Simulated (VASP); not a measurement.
# GaO5 (P-3m1) in VASP: a series of runs

The runs below take GaO5 through single point, relaxation of cell and atoms, with PBE.

Program: VASP 6.6.1. These are calculated values, not measurements. Logs are shortened: lines on timing, memory, paths and dates and some standing lists are left out, and cuts for length are marked.

## Step 1: The cell of the first run

The structure is trigonal, space group P-3m1 (No. 164). Conventional cell: a = 4.171 Å, b = 4.171 Å, c = 4.247 Å, α = 90.00°, β = 90.00°, γ = 120.00°. Within 3.2 Å of Ga (site symmetry -3m) lie 18 O at 2.43 to 2.98 Å. Within 2.8 Å of O (site symmetry 3m) lie 9 O at 2.14 to 2.76 Å and 3 Ga at 2.43 Å. O (site symmetry 2/m) has 8 O at 2.09 to 2.76 Å within 2.8 Å.

The cell was generated, and may not be a known phase.

## Step 2: Single point, PBE

File INCAR:

```
SYSTEM = GaO5
ALGO = Normal
EDIFF = 1E-6
ENCUT = 600
GGA = PE
GGA_COMPAT = .FALSE.
ISIF = 2
ISMEAR = 0
LASPH = .TRUE.
LCHARG = .TRUE.
LELF = .TRUE.
LREAL = .FALSE.
LVHAR = .TRUE.
LWAVE = .FALSE.
NBANDS = 30
NELM = 120
PREC = Accurate
SIGMA = 0.1
```

File KPOINTS:

```
k-points
0
G
  6 6 4
  0 0 0
```

File POSCAR:

```
GaO5
1.0
    4.1706397600      0.0000000000      0.0000000000
   -2.0853198800      3.6118799800      0.0000000000
    0.0000000000      0.0000000000      4.2468198000
Ga O
1 5
Direct
    0.0000000000      0.0000000000      0.5000000000
    0.3333333300      0.6666666700      0.5838458000
    0.6666666700      0.3333333300      0.4161542000
    0.5000000000      0.0000000000      0.0000000000
    0.0000000000      0.5000000000      0.0000000000
    0.5000000000      0.5000000000      0.0000000000
```

Potentials or basis: VASP PAW PBE potentials, release 64 (Ga_d, O).

The run is started by

```bash
$ cat potpaw_PBE.64/Ga_d/POTCAR potpaw_PBE.64/O/POTCAR > POTCAR
$ mpirun -np 1 vasp_std > vasp.out
```

OUTCAR:

```text
SYSTEM = GaO5
   EDIFF = 1E-6
   ENCUT = 600
   GGA = PE
   ISIF = 2
   ISMEAR = 0
   LASPH = .TRUE.
   LREAL = .FALSE.
   NELM = 120
   PREC = Accurate

 ion  position               nearest neighbor table
   1  0.000  0.000  0.500-   2 2.43   3 2.43   2 2.43   3 2.43   3 2.43   2 2.43
   2  0.333  0.667  0.584-   1 2.43   1 2.43   1 2.43
   3  0.667  0.333  0.416-   1 2.43   1 2.43   1 2.43
   4  0.500  0.000  0.000-
   5  0.000  0.500  0.000-
   6  0.500  0.500  0.000-

  LATTYP: Found a hexagonal cell.
 ALAT       =     4.1706397600
 C/A-ratio  =     1.0182657924

  Lattice vectors:

 A1 = (   4.1706397600,   0.0000000000,   0.0000000000)
 A2 = (  -2.0853198800,   3.6118799800,   0.0000000000)
 A3 = (   0.0000000000,   0.0000000000,   4.2468198000)

Analysis of symmetry for initial positions (statically):
=====================================================================
 Subroutine PRICEL returns:
 Original cell was already a primitive cell.

 Routine SETGRP: Setting up the symmetry group for a
 hexagonal supercell.

 Subroutine GETGRP returns: Found 12 space group operations
 (whereof 12 operations were pure point group operations)
 out of a pool of 24 trial point group operations.

The static configuration has the point symmetry D_3d.

Analysis of symmetry for dynamics (positions and initial velocities):
=====================================================================
 Subroutine PRICEL returns:
 Original cell was already a primitive cell.

 Routine SETGRP: Setting up the symmetry group for a
 hexagonal supercell.

 Subroutine GETGRP returns: Found 12 space group operations
 (whereof 12 operations were pure point group operations)
 out of a pool of 24 trial point group operations.

The dynamic configuration has the point symmetry D_3d.

 Subroutine INISYM returns: Found 12 space group operations
 (whereof 12 operations are pure point group operations),
 and found     1 'primitive' translations

----------------------------------------------------------------------------------------

                                     Primitive cell

  volume of cell :      63.9735

  direct lattice vectors                    reciprocal lattice vectors
     4.170639760  0.000000000  0.000000000     0.239771368  0.138432064  0.000000000
    -2.085319880  3.611879980  0.000000000     0.000000000  0.276864128  0.000000000
     0.000000000  0.000000000  4.246819800     0.000000000  0.000000000  0.235470316

  length of vectors
     4.170639760  4.170639758  4.246819800     0.276864128  0.276864128  0.235470316

  position of ions in fractional coordinates (direct lattice)
     0.000000000  0.000000000  0.500000000
     0.333333330  0.666666670  0.583845800
     0.666666670  0.333333330  0.416154200
     0.500000000  0.000000000  0.000000000
     0.000000000  0.500000000  0.000000000
     0.500000000  0.500000000  0.000000000

  ion indices of the primitive-cell ions
   primitive index   ion index
                 1           1
                 2           2
                 3           3
                 4           4
                 5           5
                 6           6

----------------------------------------------------------------------------------------

 KPOINTS: k-points

Automatic generation of k-mesh.
 Grid dimensions read from file:
 generate k-points for:    6    6    4

 Generating k-lattice:

  Cartesian coordinates                     Fractional coordinates (reciprocal lattice)
     0.039961895  0.023072011  0.000000000     0.166666667  0.000000000  0.000000000
     0.000000000  0.046144021  0.000000000     0.000000000  0.166666667  0.000000000
     0.000000000  0.000000000  0.058867579     0.000000000  0.000000000  0.250000000

  Length of vectors
     0.046144021  0.046144021  0.058867579

  Shift w.r.t. Gamma in fractional coordinates (k-lattice)
     0.000000000  0.000000000  0.000000000

 Subroutine IBZKPT returns following result:
 ===========================================

 Found     24 irreducible k-points:

 Following reciprocal coordinates:
            Coordinates               Weight
  0.000000  0.000000  0.000000      1.000000
  0.166667  0.000000  0.000000      6.000000
  0.333333  0.000000  0.000000      6.000000
  0.500000  0.000000  0.000000      3.000000
  0.166667  0.166667  0.000000      6.000000
  0.333333  0.166667  0.000000     12.000000
[... 16 lines left out ...]
  0.333333  0.166667  0.500000     12.000000
  0.333333  0.333333  0.500000      2.000000
   k-points           NKPTS =     24   k-points in BZ     NKDIM =     24   number of bands    NBANDS=     30
   number of dos      NEDOS =    301   number of ions     NIONS =      6
   total plane-waves  NPLWV =  46656
   dimension x,y,z NGX =    36 NGY =   36 NGZ =   36
   dimension x,y,z NGXF=    72 NGYF=   72 NGZF=   72
   ions per type =               1   5
   NGX,Y,Z   is equivalent  to a cutoff of  14.35, 14.35, 14.09 a.u.
   NGXF,Y,Z  is equivalent  to a cutoff of  28.70, 28.70, 28.19 a.u.
 SYSTEM =  GaO5
   PREC   = accura    normal or accurate (medium, high low for compatibility)
   ISTART =      0    job   : 0-new  1-cont  2-samecut
   ICHARG =      2    charge: 1-file 2-atom 10-const
   ISPIN  =      1    spin polarized calculation?
   LNONCOLLINEAR =      F non collinear calculations
   LSORBIT =      F    spin-orbit coupling
   LASPH  =      T    aspherical Exc in radial PAW
   ENCUT  =  600.0 eV  44.10 Ry    6.64 a.u.   8.33  8.33  8.48*2*pi/ulx,y,z
   NELM   =    120;   NELMIN=  2; NELMDL= -5     # of ELM steps
   EDIFF  = 0.1E-05   stopping-criterion for ELM
   LREAL  =      F    real-space projection
   EDIFFG = 0.1E-04   stopping-criterion for IOM
   NSW    =      0    number of steps for IOM
   IBRION =     -1    ionic relax: 0-MD 1-quasi-New 2-CG
   NFREE  =      0    steps in history (QN), initial steepest desc. (CG)
   ISIF   =      2    stress and relaxation
   ISYM   =      2    0-nonsym 1-usesym 2-fastsym
   POTIM  = 0.5000    time-step for ionic-motion
   TEBEG  =    0.0;   TEEND  =   0.0 temperature during run
   PSTRESS=    0.0 pullay stress
   NELECT =      43.0000    total number of electrons
   NUPDOWN=      -1.0000    fix difference up-down
   EMIN   =  10.00;   EMAX   =-10.00  energy-range for DOS
   EFERMI =   0.00;   METHOD = LEGACY
   ISMEAR =     0;   SIGMA  =   0.10  broadening in eV -4-tet -1-fermi 0-gaus
   EFERMI_NEDOS =   21; number of points for ismear=-14 and -15
   IALGO  =     38    algorithm
   IMIX   =      4    mixing-type and parameters
     AMIX     =   0.40;   BMIX     =  1.00
     AMIX_MAG =   1.60;   BMIX_MAG =  1.00
  volume/ion in A,a.u.               =      10.66        71.95
  Fermi-wavevector in a.u.,A,eV,Ry     =   1.434050  2.709962 27.980384  2.056500
  Thomas-Fermi vector in A             =   2.553501
   LORBIT       =      0    0 simple, 1 ext, 2 COOP (PROOUT), +10 PAW based schemes
   GGA     = PE    functional components
   LHFCALC =     F    Hartree Fock is set to
   AEXX    =    0.0000 exact exchange contribution
   IVDW    =     0    specifies the selected vdW correction
   LEPSILON=     F    determine dielectric tensor
   LRPA    =     F    only Hartree local field effects (RPA)
 non-spin polarized calculation
 Gauss-broadening in eV      SIGMA  =   0.10
  energy-cutoff  :      600.00
  volume of cell :       63.97
 maximum number of plane-waves:      2159
 NGX is ok and might be reduce to    36

 number of electron      43.0000008 magnetization

 Free energy of the ion-electron system (eV)
  ---------------------------------------------------
  ext. energy  EPLUGINS =         0.00000000
  ---------------------------------------------------
  free energy    TOTEN  =       -20.04158689 eV

  energy without entropy =      -19.99737241  energy(sigma->0) =      -20.01947965

 E-fermi :   2.2812     XC(G=0): -11.0270

 val. band max:        2.2811076947   @ k =   0.1667   0.0000   0.2500
 cond. band min:       2.2936931824   @ k =   0.3333   0.0000   0.5000
 fundamental gap:      0.0125854877
 Fermi energy:         2.2812205227

 k-point     1 :       0.0000    0.0000    0.0000
  band No.  band energies     occupation
      1     -17.9683      2.00000
      2     -14.7383      2.00000
      3     -14.3534      2.00000
      4     -13.5550      2.00000
      5     -13.5550      2.00000
      6     -12.2832      2.00000
[... 22 lines left out ...]
     29      10.2130      0.00000
     30      13.2702      0.00000

 k-point     2 :       0.1667    0.0000    0.0000
  band No.  band energies     occupation
      1     -17.8097      2.00000
      2     -14.7282      2.00000
      3     -14.6468      2.00000
      4     -13.5790      2.00000
      5     -13.5643      2.00000
      6     -12.2839      2.00000
[... 22 lines left out ...]
     29      10.3419      0.00000
     30      13.6791      0.00000

 k-point     3 :       0.3333    0.0000    0.0000
  band No.  band energies     occupation
      1     -17.3774      2.00000
      2     -15.4700      2.00000
      3     -14.4152      2.00000
      4     -13.7460      2.00000
      5     -13.6267      2.00000
      6     -12.3046      2.00000
[... 22 lines left out ...]
     29      10.6233      0.00000
     30      14.6069      0.00000

 k-point     4 :       0.5000    0.0000    0.0000
  band No.  band energies     occupation
      1     -16.9930      2.00000
      2     -15.9827      2.00000
      3     -14.2166      2.00000
      4     -13.9335      2.00000
      5     -13.6503      2.00000
      6     -12.3281      2.00000
[... 22 lines left out ...]
     29      10.7775      0.00000
     30      15.1480      0.00000

 k-point     5 :       0.1667    0.1667    0.0000
  band No.  band energies     occupation
      1     -17.5097      2.00000
      2     -15.2611      2.00000
      3     -14.4854      2.00000
      4     -13.6748      2.00000
      5     -13.6324      2.00000
      6     -12.2948      2.00000
[... 22 lines left out ...]
     29      10.5294      0.00000
     30      14.3531      0.00000
[... 526 lines left out ...]
     29      10.5305      0.00000
     30      15.7049      0.00000

 k-point    22 :       0.1667    0.1667    0.5000
  band No.  band energies     occupation
      1     -17.0653      2.00000
      2     -15.7582      2.00000
      3     -14.2521      2.00000
      4     -14.1527      2.00000
      5     -13.6011      2.00000
      6     -12.2991      2.00000
[... 22 lines left out ...]
     29      10.1681      0.00000
     30      16.4879      0.00000

 k-point    23 :       0.3333    0.1667    0.5000
  band No.  band energies     occupation
      1     -16.6155      2.00000
      2     -15.8361      2.00000
      3     -14.5842      2.00000
      4     -14.4114      2.00000
      5     -13.6616      2.00000
      6     -12.3208      2.00000
[... 22 lines left out ...]
     29      10.5042      0.00000
     30      15.9404      0.00000

 k-point    24 :       0.3333    0.3333    0.5000
  band No.  band energies     occupation
      1     -16.1800      2.00000
      2     -16.1800      2.00000
      3     -14.5615      2.00000
      4     -14.5615      2.00000
      5     -13.7040      2.00000
      6     -12.3292      2.00000
[... 22 lines left out ...]
     29      10.4101      0.00000
     30      16.2432      0.00000

------------------------ aborting loop because EDIFF is reached ----------------------------------------

  FORCE on cell =-STRESS in cart. coord.  units (eV):
  Direction    XX          YY          ZZ          XY          YZ          ZX
  --------------------------------------------------------------------------------------
  -------------------------------------------------------------------------------------
  Total       -5.9576267     -5.9576267     -0.6893351      0.0000000      0.0000000      0.0000000
  in kB     -149.2052296   -149.2052294    -17.2639889      0.0000000      0.0000000      0.0000000
  external PRESSURE =    -105.2248160 kB  Pullay stress =       0.0000000 kB

 VOLUME and BASIS-vectors are now :
 -----------------------------------------------------------------------------
  energy-cutoff  :      600.00
  volume of cell :       63.97
      direct lattice vectors                 reciprocal lattice vectors
     4.170639760  0.000000000  0.000000000     0.239771368  0.138432064  0.000000000
    -2.085319880  3.611879980  0.000000000     0.000000000  0.276864128  0.000000000
     0.000000000  0.000000000  4.246819800     0.000000000  0.000000000  0.235470316

 POSITION                                       TOTAL-FORCE (eV/Angst)
 -----------------------------------------------------------------------------------
      0.00000      0.00000      2.12341         0.000000      0.000000      0.000000
     -0.00000      2.40792      2.47949        -0.000000      0.000000      1.193017
      2.08532      1.20396      1.76733         0.000000     -0.000000     -1.193017
      2.08532      0.00000      0.00000         0.000000      0.000000      0.000000
     -1.04266      1.80594      0.00000         0.000000      0.000000      0.000000
      1.04266      1.80594      0.00000         0.000000      0.000000      0.000000
 -----------------------------------------------------------------------------------
    total drift:                               -0.000000      0.000000     -0.000000

  FREE ENERGIE OF THE ION-ELECTRON SYSTEM (eV)
  ---------------------------------------------------
  free  energy   TOTEN  =       -20.0415868935 eV

  energy  without entropy=      -19.9973724115  energy(sigma->0) =      -20.01947965
```

Run time: 67 s. Hardware: 1 thread of Oxide Virtual Turin-like, shared host; peak memory 0.19 GiB.

Results:

```yaml
Free_energy: -20.0416 eV
Pressure: -10.5 GPa
Largest_force: 1.193 eV/Å
Band_gap_on_the_k_mesh: zero (an odd number of electrons rules out a gap without spin polarisation)
```

Forces in eV/Å, atoms in the order of the input:
```
Ga   0.000  0.000  0.000
O    0.000  0.000  1.193
O    0.000  0.000 -1.193
O    0.000  0.000  0.000
O    0.000  0.000  0.000
O    0.000  0.000  0.000
```

Levels at points of the mesh, in eV from the Fermi level:
```csv
k point,band 19,band 20,band 21,band 22,band 23,band 24,band 25,band 26
"(0.00, 0.00, 0.00)",-2.34,-1.12,-0.39,-0.39,0.98,1.13,1.87,1.87
"(0.50, 0.00, 0.00)",-1.69,-1.23,-1.15,0.21,0.29,0.57,1.41,1.76
"(0.00, 0.00, 0.50)",-1.99,-1.88,0.08,0.08,0.73,1.13,1.88,1.88
"(0.50, 0.00, 0.50)",-1.37,-1.28,-0.87,-0.36,-0.12,0.31,1.26,1.72
```

Caveat: the k points lie up to 0.37 Å⁻¹ apart, too coarse for converged energies and pressures of a metal; an odd number of electrons without spin polarisation forces a metal; a magnetic or distorted state may lie lower.

## Step 3: Single point, PBE, collinear spin, ferromagnetic start

File INCAR:

```
ALGO = Normal
EDIFF = 1E-6
ENCUT = 600
GGA = PE
GGA_COMPAT = False
ISIF = 2
ISMEAR = 0
ISPIN = 2
LASPH = True
LCHARG = False
LORBIT = 11
LREAL = False
LWAVE = False
MAGMOM = 0 1 1 1 1 1
NBANDS = 34
NELM = 200
PREC = Accurate
SIGMA = 0.1
```

File KPOINTS:

```
k-points
0
Gamma
  6 6 4
```

POSCAR is that of step 2.

Potentials or basis: VASP PAW PBE potentials, release 64 (Ga_d, O).

The run is started by

```bash
$ cat potpaw_PBE.64/Ga_d/POTCAR potpaw_PBE.64/O/POTCAR > POTCAR
$ mpirun -np 1 vasp_std > vasp.out
```

OUTCAR:

```text
EDIFF = 1E-6
   ENCUT = 600
   GGA = PE
   ISIF = 2
   ISMEAR = 0
   ISPIN = 2
   LASPH = True
   LORBIT = 11
   LREAL = False
   NELM = 200
   PREC = Accurate

 ion  position               nearest neighbor table
   1  0.000  0.000  0.500-   2 2.43   3 2.43   2 2.43   3 2.43   3 2.43   2 2.43
   2  0.333  0.667  0.584-   1 2.43   1 2.43   1 2.43
   3  0.667  0.333  0.416-   1 2.43   1 2.43   1 2.43
   4  0.500  0.000  0.000-
   5  0.000  0.500  0.000-
   6  0.500  0.500  0.000-

  LATTYP: Found a hexagonal cell.
 ALAT       =     4.1706397600
[... 1963 lines left out ...]

 POSITION                                       TOTAL-FORCE (eV/Angst)
 -----------------------------------------------------------------------------------
      0.00000      0.00000      2.12341        -0.000000      0.000000      0.000000
     -0.00000      2.40792      2.47949         0.000000      0.000000     -0.231418
      2.08532      1.20396      1.76733         0.000000      0.000000      0.231418
      2.08532      0.00000      0.00000        -0.000000      0.000000      0.000000
     -1.04266      1.80594      0.00000        -0.000000      0.000000      0.000000
      1.04266      1.80594      0.00000        -0.000000      0.000000      0.000000
 -----------------------------------------------------------------------------------
    total drift:                               -0.000000      0.000000     -0.000000

  FREE ENERGIE OF THE ION-ELECTRON SYSTEM (eV)
  ---------------------------------------------------
  free  energy   TOTEN  =       -20.2302363798 eV

  energy  without entropy=      -20.2118951866  energy(sigma->0) =      -20.22106578

 total charge

# of ion       s       p       d       tot
------------------------------------------
    1        0.844   0.264   9.983  11.091
    2        1.627   3.083   0.000   4.710
    3        1.627   3.083   0.000   4.710
    4        1.651   2.966   0.000   4.618
    5        1.651   2.966   0.000   4.618
    6        1.651   2.966   0.000   4.618
--------------------------------------------------
tot          9.052  15.329   9.983  34.364

 magnetization (x)

# of ion       s       p       d       tot
------------------------------------------
    1       -0.035  -0.014   0.002  -0.047
    2        0.011   0.601   0.000   0.612
    3        0.011   0.601   0.000   0.612
    4        0.011   0.696   0.000   0.707
    5        0.011   0.696   0.000   0.707
    6        0.011   0.696   0.000   0.707
--------------------------------------------------
tot          0.018   3.277   0.002   3.296
```

stdout:

```text
POSCAR found type information on POSCAR GaO
 POSCAR found :  2 types and       6 ions
 scaLAPACK will be used
 LDA part: xc-table for (Slater+PW92), standard interpolation
 POSCAR, INCAR and KPOINTS ok, starting setup
 FFT: planning ... GRIDC
 FFT: planning ... GRID_SOFT
 FFT: planning ... GRID
 WAVECAR not read
 entering main loop
```

It took 3.8 min on 1 thread of Oxide Virtual Turin-like, shared host; peak memory 0.26 GiB.

Results:

```yaml
Free_energy: -20.2302 eV
Pressure: -7.2 GPa
Largest_force: 0.231 eV/Å
Net_moment: 3.75 μB per cell
Site_moments: Ga -0.05; O +0.61, +0.71 (each value once) μB
Valence_electrons_inside_the_program's_atomic_spheres: Ga 11.09; O 4.71, 4.62 (each value once)
```

Forces in eV/Å, atoms in the order of the input:
```
Ga   0.000  0.000  0.000
O    0.000  0.000 -0.231
O    0.000  0.000  0.231
O    0.000  0.000  0.000
O    0.000  0.000  0.000
O    0.000  0.000  0.000
```

Stress tensor (GPa, compression positive):
```
-16.70   0.00   0.00
  0.00 -16.70   0.00
  0.00   0.00  11.90
```

Levels at points of the mesh, in eV from the Fermi level:
Spin up:
```tsv
k point	band 20	band 21	band 22	band 23	band 24	band 25	band 26	band 27
(0.00, 0.00, 0.00)	-1.29	-0.95	-0.95	0.19	0.35	1.12	1.12	6.33
(0.50, 0.00, 0.00)	-2.07	-1.43	-0.41	-0.23	0.00	1.00	1.19	5.41
(0.00, 0.00, 0.50)	-2.08	-0.68	-0.68	0.20	0.32	1.14	1.14	3.71
(0.50, 0.00, 0.50)	-2.02	-1.11	-0.92	-0.82	-0.15	0.94	1.12	5.03
```
Spin down:
```
           k point  band 18  band 19  band 20  band 21  band 22  band 23
(0.00, 0.00, 0.00)    -1.61    -1.61    -0.31     0.41     0.41     1.78
(0.50, 0.00, 0.00)    -1.31    -1.14    -0.69    -0.31     1.17     1.22
(0.00, 0.00, 0.50)    -1.38    -1.38    -0.97     0.97     0.97     1.64
(0.50, 0.00, 0.50)    -0.85    -0.82    -0.80    -0.04     0.40     0.76
```

Caveat: the k points lie up to 0.37 Å⁻¹ apart.

(Continued in part 2 of 2.)

The gap in the log of VASP goes by the Fermi energy; the results here count the filled bands.